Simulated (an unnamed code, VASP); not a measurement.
## HfN: VASP beside the unnamed code

Contents of POSCAR:

```
HfN
1.0
    0.0000000000      2.2815900000      2.2590000000
    2.2815900000      0.0000000000      2.2590000000
    2.2815900000      2.2815900000      0.0000000000
Hf N
1 1
Direct
    0.0000000000      0.0000000000      0.0000000000
    0.5000000000      0.5000000000      0.5000000000
```

File INCAR.step1:

```
ALGO = Normal
EDIFF = 1E-4
ENCUT = 520
GGA = PE
ISMEAR = 0
LASPH = True
LCHARG = False
LREAL = False
LWAVE = True
NBANDS = 14
NELM = 80
PREC = Accurate
SIGMA = 0.15
```

File INCAR.step2:

```
ALGO = Normal
EDIFF = 1E-7
ENCUT = 520
ISIF = 2
ISMEAR = 0
ISTART = 1
LASPH = True
LCHARG = False
LMIXTAU = True
LREAL = False
LWAVE = False
METAGGA = R2SCAN
NBANDS = 14
NELM = 80
PREC = Accurate
SIGMA = 0.15
```

KPOINTS

```
k-points
0
Gamma
  18 18 18
```

Input for the unnamed code:

```yaml
crystal:
  lattice:
    - [0.0, 2.28159, 2.259]
    - [2.28159, 0.0, 2.259]
    - [2.28159, 2.28159, 0.0]
  atoms:
    - { symbol: Hf, position: [0.0, 0.0, 0.0] }
    - { symbol: "N", position: [0.5, 0.5, 0.5] }
basis:
  ecutwfc: 500
kpoints:
  mp_grid: { grid: [18, 18, 18] }
hamiltonian:
  xc: r2scan
scf:
  occupations: { method: gaussian, width: 0.15 }
output:
  forces: true
  stress: true
  eigenvalues: true
```

Change from the starting cell: strain +0.0100 x Voigt [1, 1, 0, 0, 0, 0], atoms carried along.

Alike in both runs: task single point; functional r2SCAN; k mesh 18 × 18 × 18; occupations gaussian, width 0.15 eV; no spin polarisation.

|  | VASP | unnamed code |
| --- | --- | --- |
| version | VASP 6.6.1 | unnamed code |
| potentials or method | VASP PAW PBE potentials, release 64 (Hf_pv, N) | scalar-relativistic, plane waves, PAW |
| plane-wave cutoff (eV) | 520 | 500 |
| valence electrons in the cell | 15 | 31 |

```csv
,VASP,unnamed code,unnamed code less VASP
gap on the k mesh at the Fermi level (eV),none,none,-
pressure (GPa),-6.6,-4.0,+2.61
"traceless stress, the component that is largest in VASP (GPa)",2.89,2.96,+0.068
```

VASP's potentials were made for PBE, not for r2SCAN. A gap of «none» marks a metal or a gap that the smearing closes. With one functional, cell and mesh, what is left measures potentials, basis and numerics. VASP's potentials hold 15 valence electrons a cell and the unnamed code's 31, so a difference there can come from the potentials and not from the codes.

Spin-orbit coupling is off throughout.

Time and hardware:

|  | VASP | unnamed code |
| --- | --- | --- |
| wall time | not given | 49 s |
| run on | 1 core | 1 thread |
| processor | Intel Xeon Platinum 8259CL (Skylake/Cascade Lake) | Intel Xeon at 2.5 GHz (Skylake/Cascade Lake) |
| launch command | `mpirun -np 1 vasp_std > vasp.out` | `dft run input.yaml --threads 1 --pin off --max-ram 2560MiB --backend cpu --events-out ev --progress --plain --runs-dir out` |

Each time is that of a single run on a host shared with other jobs, which can slow it. A run may also have computed things that aren't shown. The unnamed code was a development build. These times show the scale of the cost.
